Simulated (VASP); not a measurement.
# Zn (Fm-3m) in VASP: a series of runs

Zn is run at these levels: LDA; tasks: relaxation of cell and atoms, single point.

Everything below comes from runs of VASP 6.6.1. Logs are shortened: lines on timing, memory, paths and dates and some standing lists are left out, and cuts for length are marked.

## Step 1: The cell of the first run

The structure is cubic, space group Fm-3m (No. 225). Conventional cell: a = 3.779 Å, b = 3.779 Å, c = 3.779 Å, α = 90.00°, β = 90.00°, γ = 90.00°. Within 3.5 Å of Zn (site symmetry m-3m) lie 12 Zn at 2.67 Å.

This isn't the form of Zn at room conditions, which is hcp.

## Step 2: Relaxation of cell and atoms, LDA

INCAR reads:

```
SYSTEM = Zn
ALGO = Normal
EDIFF = 1E-7
EDIFFG = -0.02
ENCUT = 500
GGA = CA
GGA_COMPAT = .FALSE.
IBRION = 2
ISIF = 3
ISMEAR = 0
LASPH = .TRUE.
LCHARG = .FALSE.
LREAL = .FALSE.
LWAVE = .FALSE.
NELM = 120
NELMIN = 4
NSW = 80
PREC = Accurate
SIGMA = 0.05
```

KPOINTS reads:

```
k-points
0
G
  6 6 6
  0 0 0
```

POSCAR reads:

```
Zn
1.0
    3.7794371602      0.0000000000      0.0000000000
    0.0000000000      3.7794371602      0.0000000000
    0.0000000000      0.0000000000      3.7794371602
Zn
4
Direct
    0.0000000000      0.0000000000      0.0000000000
    0.0000000000      0.5000000000      0.5000000000
    0.5000000000      0.0000000000      0.5000000000
    0.5000000000      0.5000000000      0.0000000000
```

Potentials or basis: VASP PAW LDA potentials, release 64 (Zn).

On the command line:

```console
$ cat potpaw_LDA.64/Zn/POTCAR > POTCAR
$ mpirun -np 1 vasp_std > vasp.out
```

OUTCAR:

```text
SYSTEM = Zn
   EDIFF = 1E-7
   EDIFFG = -0.02
   ENCUT = 500
   GGA = CA
   IBRION = 2
   ISIF = 3
   ISMEAR = 0
   LASPH = .TRUE.
   LREAL = .FALSE.
   NELM = 120
   NELMIN = 4
   NSW = 80
   PREC = Accurate

 ion  position               nearest neighbor table
   1  0.000  0.000  0.000-   2 2.67   3 2.67   4 2.67   2 2.67   3 2.67   2 2.67   4 2.67   2 2.67
                             3 2.67   4 2.67   3 2.67   4 2.67
   2  0.000  0.500  0.500-   1 2.67   3 2.67   4 2.67   1 2.67   4 2.67   1 2.67   3 2.67   1 2.67
                             3 2.67   4 2.67   4 2.67   3 2.67
   3  0.500  0.000  0.500-   1 2.67   2 2.67   4 2.67   1 2.67   4 2.67   2 2.67   4 2.67   4 2.67
                             1 2.67   2 2.67   1 2.67   2 2.67
   4  0.500  0.500  0.000-   1 2.67   2 2.67   3 2.67   2 2.67   3 2.67   1 2.67   3 2.67   3 2.67
                             1 2.67   2 2.67   2 2.67   1 2.67

  LATTYP: Found a simple cubic cell.
 ALAT       =     3.7794371602

  Lattice vectors:

 A1 = (   3.7794371602,   0.0000000000,   0.0000000000)
 A2 = (   0.0000000000,   3.7794371602,   0.0000000000)
 A3 = (   0.0000000000,   0.0000000000,   3.7794371602)

Analysis of symmetry for initial positions (statically):
=====================================================================
 Subroutine PRICEL returns following result:

  LATTYP: Found a face centered cubic cell.
 ALAT       =     3.7794371602

  Lattice vectors:

 A1 = (   1.8897185801,  -1.8897185801,   0.0000000000)
 A2 = (   1.8897185801,   0.0000000000,   1.8897185801)
 A3 = (   0.0000000000,  -1.8897185801,   1.8897185801)

   4 primitive cells build up your supercell.

 Routine SETGRP: Setting up the symmetry group for a
 simple cubic supercell.

 Subroutine GETGRP returns: Found 48 space group operations
 (whereof 48 operations were pure point group operations)
 out of a pool of 48 trial point group operations.

The static configuration has the point symmetry O_h .

Analysis of symmetry for dynamics (positions and initial velocities):
=====================================================================
 Subroutine PRICEL returns following result:

  LATTYP: Found a face centered cubic cell.
 ALAT       =     3.7794371602

  Lattice vectors:

 A1 = (   1.8897185801,  -1.8897185801,   0.0000000000)
 A2 = (   1.8897185801,   0.0000000000,   1.8897185801)
 A3 = (   0.0000000000,  -1.8897185801,   1.8897185801)

   4 primitive cells build up your supercell.

 Routine SETGRP: Setting up the symmetry group for a
 simple cubic supercell.

 Subroutine GETGRP returns: Found 48 space group operations
 (whereof 48 operations were pure point group operations)
 out of a pool of 48 trial point group operations.

The dynamic configuration has the point symmetry O_h .

 Subroutine INISYM returns: Found 48 space group operations
 (whereof 48 operations are pure point group operations),
 and found     4 'primitive' translations

----------------------------------------------------------------------------------------

                                     Primitive cell

  volume of cell :      13.4965

  direct lattice vectors                    reciprocal lattice vectors
     1.889718580 -1.889718580  0.000000000     0.264589662 -0.264589662 -0.264589662
     1.889718580  0.000000000  1.889718580     0.264589662  0.264589662  0.264589662
     0.000000000 -1.889718580  1.889718580    -0.264589662 -0.264589662  0.264589662

  length of vectors
     2.672465645  2.672465645  2.672465645     0.458282737  0.458282737  0.458282737

  position of ions in fractional coordinates (direct lattice)
     0.000000000  0.000000000  0.000000000

  ion indices of the primitive-cell ions
   primitive index   ion index
                 1           1

----------------------------------------------------------------------------------------

 KPOINTS: k-points

Automatic generation of k-mesh.
 Grid dimensions read from file:
 generate k-points for:    6    6    6

 Generating k-lattice:

  Cartesian coordinates                     Fractional coordinates (reciprocal lattice)
     0.044098277  0.000000000  0.000000000     0.166666667  0.000000000  0.000000000
     0.000000000  0.044098277  0.000000000     0.000000000  0.166666667  0.000000000
     0.000000000  0.000000000  0.044098277     0.000000000  0.000000000  0.166666667

  Length of vectors
     0.044098277  0.044098277  0.044098277

  Shift w.r.t. Gamma in fractional coordinates (k-lattice)
     0.000000000  0.000000000  0.000000000

 Subroutine IBZKPT returns following result:
 ===========================================

 Found     20 irreducible k-points:

 Following reciprocal coordinates:
            Coordinates               Weight
  0.000000  0.000000  0.000000      1.000000
  0.166667  0.000000  0.000000      6.000000
  0.333333  0.000000  0.000000      6.000000
  0.500000  0.000000  0.000000      3.000000
  0.166667  0.166667  0.000000     12.000000
  0.333333  0.166667  0.000000     24.000000
[... 12 lines left out ...]
  0.500000  0.500000  0.333333      6.000000
  0.500000  0.500000  0.500000      1.000000
   k-points           NKPTS =     20   k-points in BZ     NKDIM =     20   number of bands    NBANDS=     28
   number of dos      NEDOS =    301   number of ions     NIONS =      4
   total plane-waves  NPLWV =  21952
   dimension x,y,z NGX =    28 NGY =   28 NGZ =   28
   dimension x,y,z NGXF=    56 NGYF=   56 NGZF=   56
   ions per type =               4
   NGX,Y,Z   is equivalent  to a cutoff of  12.32, 12.32, 12.32 a.u.
   NGXF,Y,Z  is equivalent  to a cutoff of  24.63, 24.63, 24.63 a.u.
 SYSTEM =  Zn
   PREC   = accura    normal or accurate (medium, high low for compatibility)
   ISTART =      0    job   : 0-new  1-cont  2-samecut
   ICHARG =      2    charge: 1-file 2-atom 10-const
   ISPIN  =      1    spin polarized calculation?
   LNONCOLLINEAR =      F non collinear calculations
   LSORBIT =      F    spin-orbit coupling
   LASPH  =      T    aspherical Exc in radial PAW
   ENCUT  =  500.0 eV  36.75 Ry    6.06 a.u.   6.89  6.89  6.89*2*pi/ulx,y,z
   NELM   =    120;   NELMIN=  4; NELMDL= -5     # of ELM steps
   EDIFF  = 0.1E-06   stopping-criterion for ELM
   LREAL  =      F    real-space projection
   EDIFFG = -.2E-01   stopping-criterion for IOM
   NSW    =     80    number of steps for IOM
   IBRION =      2    ionic relax: 0-MD 1-quasi-New 2-CG
   NFREE  =      1    steps in history (QN), initial steepest desc. (CG)
   ISIF   =      3    stress and relaxation
   ISYM   =      2    0-nonsym 1-usesym 2-fastsym
   POTIM  = 0.5000    time-step for ionic-motion
   TEBEG  =    0.0;   TEEND  =   0.0 temperature during run
   PSTRESS=    0.0 pullay stress
   NELECT =      48.0000    total number of electrons
   NUPDOWN=      -1.0000    fix difference up-down
   EMIN   =  10.00;   EMAX   =-10.00  energy-range for DOS
   EFERMI =   0.00;   METHOD = LEGACY
   ISMEAR =     0;   SIGMA  =   0.05  broadening in eV -4-tet -1-fermi 0-gaus
   EFERMI_NEDOS =   21; number of points for ismear=-14 and -15
   IALGO  =     38    algorithm
   IMIX   =      4    mixing-type and parameters
     AMIX     =   0.40;   BMIX     =  1.00
     AMIX_MAG =   1.60;   BMIX_MAG =  1.00
  volume/ion in A,a.u.               =      13.50        91.08
  Fermi-wavevector in a.u.,A,eV,Ry     =   1.574206  2.974817 33.716913  2.478123
  Thomas-Fermi vector in A             =   2.675375
   LORBIT       =      0    0 simple, 1 ext, 2 COOP (PROOUT), +10 PAW based schemes
   GGA     = CA    functional components
   LHFCALC =     F    Hartree Fock is set to
   AEXX    =    0.0000 exact exchange contribution
   IVDW    =     0    specifies the selected vdW correction
   LEPSILON=     F    determine dielectric tensor
   LRPA    =     F    only Hartree local field effects (RPA)
 conjugate gradient relaxation of ions
 non-spin polarized calculation
 Gauss-broadening in eV      SIGMA  =   0.05
  energy-cutoff  :      500.00
  volume of cell :       53.99
 maximum number of plane-waves:      1406
 NGX is ok and might be reduce to    28

 number of electron      48.0000073 magnetization

 Free energy of the ion-electron system (eV)
  ---------------------------------------------------
  ext. energy  EPLUGINS =         0.00000000
  ---------------------------------------------------
  free energy    TOTEN  =        -7.34731068 eV

  energy without entropy =       -7.34284827  energy(sigma->0) =       -7.34507947

 E-fermi :   3.6554     XC(G=0): -12.5491

 val. band max:        3.6316813231   @ k =   0.3333   0.3333   0.1667
 cond. band min:       3.8304732455   @ k =   0.5000   0.5000   0.3333
 fundamental gap:      0.1987919223
 Fermi energy:         3.6554414645

 k-point     1 :       0.0000    0.0000    0.0000
  band No.  band energies     occupation
      1      -7.5899      2.00000
      2      -5.1779      2.00000
      3      -5.1779      2.00000
      4      -5.1779      2.00000
      5      -5.0679      2.00000
      6      -5.0679      2.00000
[... 20 lines left out ...]
     27       5.8836      0.00000
     28      12.7044      0.00000

 k-point     2 :       0.1667    0.0000    0.0000
  band No.  band energies     occupation
      1      -7.2877      2.00000
      2      -5.1276      2.00000
      3      -5.0889      2.00000
      4      -5.0889      2.00000
      5      -5.0174      2.00000
      6      -4.9977      2.00000
[... 20 lines left out ...]
     27       8.4773      0.00000
     28      10.9200      0.00000

 k-point     3 :       0.3333    0.0000    0.0000
  band No.  band energies     occupation
      1      -6.4229      2.00000
      2      -5.0421      2.00000
      3      -4.8805      2.00000
      4      -4.8805      2.00000
      5      -4.8789      2.00000
      6      -4.7876      2.00000
[... 20 lines left out ...]
     27       8.3561      0.00000
     28       8.3561      0.00000

 k-point     4 :       0.5000    0.0000    0.0000
  band No.  band energies     occupation
      1      -5.3384      2.00000
      2      -5.3384      2.00000
      3      -4.7499      2.00000
      4      -4.7499      2.00000
      5      -4.6884      2.00000
      6      -4.6884      2.00000
[... 20 lines left out ...]
     27       7.4438      0.00000
     28       7.4438      0.00000

 k-point     5 :       0.1667    0.1667    0.0000
  band No.  band energies     occupation
      1      -6.9931      2.00000
      2      -5.0341      2.00000
      3      -5.0338      2.00000
      4      -5.0338      2.00000
      5      -4.9517      2.00000
      6      -4.9517      2.00000
[... 20 lines left out ...]
     27       8.7201      0.00000
     28       8.7201      0.00000

 k-point     6 :       0.3333    0.1667    0.0000
  band No.  band energies     occupation
      1      -6.1601      2.00000
      2      -4.9282      2.00000
      3      -4.8688      2.00000
      4      -4.8255      2.00000
      5      -4.8132      2.00000
      6      -4.7555      2.00000
[... 339 lines left out ...]
      5      -4.4177      2.00000
      6      -4.4177      2.00000
[... 20 lines left out ...]
     27       4.3277      0.00000
     28       7.9166      0.00000

 k-point    18 :       0.5000    0.3333    0.3333
  band No.  band energies     occupation
      1      -5.1568      2.00000
      2      -5.1568      2.00000
      3      -5.0223      2.00000
      4      -5.0223      2.00000
      5      -4.4078      2.00000
      6      -4.4078      2.00000
[... 20 lines left out ...]
     27       5.8366      0.00000
     28       5.8366      0.00000

 k-point    19 :       0.5000    0.5000    0.3333
  band No.  band energies     occupation
      1      -5.1551      2.00000
      2      -5.1551      2.00000
      3      -5.1551      2.00000
      4      -5.1551      2.00000
      5      -4.3303      2.00000
      6      -4.3303      2.00000
[... 20 lines left out ...]
     27       3.8305      0.00000
     28       3.8305      0.00000

 k-point    20 :       0.5000    0.5000    0.5000
  band No.  band energies     occupation
      1      -5.2387      2.00000
      2      -5.2387      2.00000
      3      -5.2387      2.00000
      4      -5.2387      2.00000
      5      -4.3091      2.00000
      6      -4.3091      2.00000
[... 20 lines left out ...]
     27       2.5144      2.00000
     28       2.5144      2.00000

------------------------ aborting loop because EDIFF is reached ----------------------------------------

  FORCE on cell =-STRESS in cart. coord.  units (eV):
  Direction    XX          YY          ZZ          XY          YZ          ZX
  --------------------------------------------------------------------------------------
  -------------------------------------------------------------------------------------
  Total        0.0669601      0.0669601      0.0669601     -0.0000000     -0.0000000      0.0000000
  in kB        1.9872170      1.9872170      1.9872170     -0.0000000     -0.0000000      0.0000000
  external PRESSURE =       1.9872170 kB  Pullay stress =       0.0000000 kB

 VOLUME and BASIS-vectors are now :
 -----------------------------------------------------------------------------
  energy-cutoff  :      500.00
  volume of cell :       53.99
      direct lattice vectors                 reciprocal lattice vectors
     3.779437160  0.000000000  0.000000000     0.264589662  0.000000000  0.000000000
     0.000000000  3.779437160  0.000000000     0.000000000  0.264589662  0.000000000
     0.000000000  0.000000000  3.779437160     0.000000000  0.000000000  0.264589662

 POSITION                                       TOTAL-FORCE (eV/Angst)
 -----------------------------------------------------------------------------------
      0.00000      0.00000      0.00000         0.000000      0.000000      0.000000
      0.00000      1.88972      1.88972        -0.000000      0.000000      0.000000
      1.88972      0.00000      1.88972        -0.000000     -0.000000     -0.000000
      1.88972      1.88972      0.00000         0.000000     -0.000000     -0.000000
 -----------------------------------------------------------------------------------
    total drift:                                0.000000      0.000000      0.000000

  FREE ENERGIE OF THE ION-ELECTRON SYSTEM (eV)
  ---------------------------------------------------
  free  energy   TOTEN  =        -7.3473106755 eV

  energy  without entropy=       -7.3428482731  energy(sigma->0) =       -7.34507947

 reached required accuracy - stopping structural energy minimisation
```

Wall time 23 s (1 thread of Intel Xeon (Emerald Rapids), shared host); peak memory 0.15 GiB.

What came out:

- Free energy: -7.3473 eV
- Pressure after relaxing: 0.2 GPa

Final structure:
```
Zn
1.0
     3.77944    0.00000    0.00000
     0.00000    3.77944    0.00000
     0.00000    0.00000    3.77944
Zn
4
Cartesian
  0.0000 0.0000 0.0000
  0.0000 1.8897 1.8897
  1.8897 0.0000 1.8897
  1.8897 1.8897 0.0000
```

Caveat: the relaxation stopped at its first step, so nothing moved; the highest band is partly filled, so the run has too few bands.

## Step 3: Single point, LDA

This run uses another cell than the first one, of 13.44 Å³/atom.

INCAR reads:

```
ALGO = Normal ; EDIFF = 1E-6
ENCUT = 500 ; GGA = CA
GGA_COMPAT = False ; ISIF = 2
ISMEAR = 0 ; LASPH = True
LCHARG = False ; LREAL = False
LWAVE = False ; NBANDS = 32
NELM = 120 ; PREC = Accurate
SIGMA = 0.05
```

KPOINTS reads:

```
k-points
0
Gamma
  6 6 6
```

POSCAR reads:

```
Zn
1.0
    3.7743118811      0.0000000000      0.0000000000
    0.0000000000      3.7743118811      0.0000000000
    0.0000000000      0.0000000000      3.7743118811
Zn
4
Direct
    0.0000000000      0.0000000000      0.0000000000
    0.0000000000      0.5000000000      0.5000000000
    0.5000000000      0.0000000000      0.5000000000
    0.5000000000      0.5000000000      0.0000000000
```

Potentials or basis: VASP PAW LDA potentials, release 64 (Zn).

On the command line:

```console
$ cat potpaw_LDA.64/Zn/POTCAR > POTCAR
$ mpirun -np 1 vasp_std > vasp.out
```

Wall time 31 s (1 thread of Intel Xeon 8481C, shared host); peak memory 0.15 GiB.

Results (log left out):

```yaml
Free_energy: -7.3468 eV
Pressure: 0.6 GPa
Band_gap_on_the_k_mesh: zero (bands 24 and 25 overlap by 3.55 eV)
```

Levels at points of the mesh, in eV from the Fermi level:
```
           k point  band 20  band 21  band 22  band 23  band 24  band 25  band 26  band 27  band 28  band 29
(0.00, 0.00, 0.00)    -7.05    -7.05    -1.23    -1.23    -1.23     2.24     2.24     2.24     9.07     9.07
(0.50, 0.00, 0.00)    -7.33    -7.05    -7.05     2.41     2.41     2.41     2.41     3.81     3.81     4.38
(0.50, 0.50, 0.00)    -7.48    -4.80    -4.80    -4.80    -4.80     5.52     5.52     5.52     5.52     6.44
(0.50, 0.50, 0.50)    -7.14    -3.33    -3.33    -3.33    -3.33    -1.14    -1.14    -1.14    -1.14    16.65
```

## Step 4: Single point, LDA

INCAR reads:

```
PREC = Accurate ; ENCUT = 500
EDIFF = 1E-6 ; ISMEAR = 0
SIGMA = 0.05 ; LREAL = F
LASPH = T ; NELM = 120
ALGO = Normal ; ISIF = 2
LWAVE = F ; LCHARG = F
GGA = CA ; NBANDS = 32
GGA_COMPAT = F
```

KPOINTS reads:

```
regular mesh
0
Gamma
  5 5 5
```

POSCAR reads:

```
Zn
1.0
    3.7794371602      0.0000000000      0.0000000000
    0.0000000000      3.7794371602      0.0000000000
    0.0000000000      0.0000000000      3.7794371602
Zn
4
Direct
    0.0000000000      0.0000000000      0.0000000000
    0.0000000000      0.5000000000      0.5000000000
    0.5000000000      0.0000000000      0.5000000000
    0.5000000000      0.5000000000      0.0000000000
```

On the command line:

```console
$ cat potpaw_LDA.64/Zn/POTCAR > POTCAR
$ mpirun -np 1 vasp_std > vasp.out
```

Wall time 7.1 s (1 thread of Intel Xeon 8481C, shared host); peak memory 0.14 GiB.

Results (log left out):

- Free energy: -7.4003 eV
- Pressure: 0.7 GPa
- Band gap on the k mesh: zero (bands 24 and 25 overlap by 1.67 eV)

Levels at points of the mesh, in eV from the Fermi level:
| k point | band 22 | band 23 | band 24 | band 25 | band 26 | band 27 |
| --- | --- | --- | --- | --- | --- | --- |
| (0.00, 0.00, 0.00) | -1.46 | -1.46 | -1.46 | 1.98 | 1.98 | 1.98 |

## Step 5: Summary

```tsv
task	cell	k mesh	gap on the mesh (eV)	pressure (GPa)
relaxation of cell and atoms	relaxed from a = 3.779 Å, 4 atoms	6 × 6 × 6	-	0.2
single point	a = 3.774 Å, 4 atoms	6 × 6 × 6	none	0.6
single point	a = 3.779 Å, 4 atoms	5 × 5 × 5	none	0.7
```

Alike in all rows: level LDA; potentials or basis VASP PAW LDA potentials, release 64 (Zn); no spin polarisation; cutoff (eV) 500; smearing gaussian 0.05 eV.

Caveats: the relaxation stopped at its first step, so nothing moved (at least some runs); the highest band is partly filled, so the run has too few bands (at least some runs).

Total energies depend on the potentials used, so only differences within one code and one set of settings carry meaning.

The gap in the log of VASP goes by the Fermi energy; the results here count the filled bands.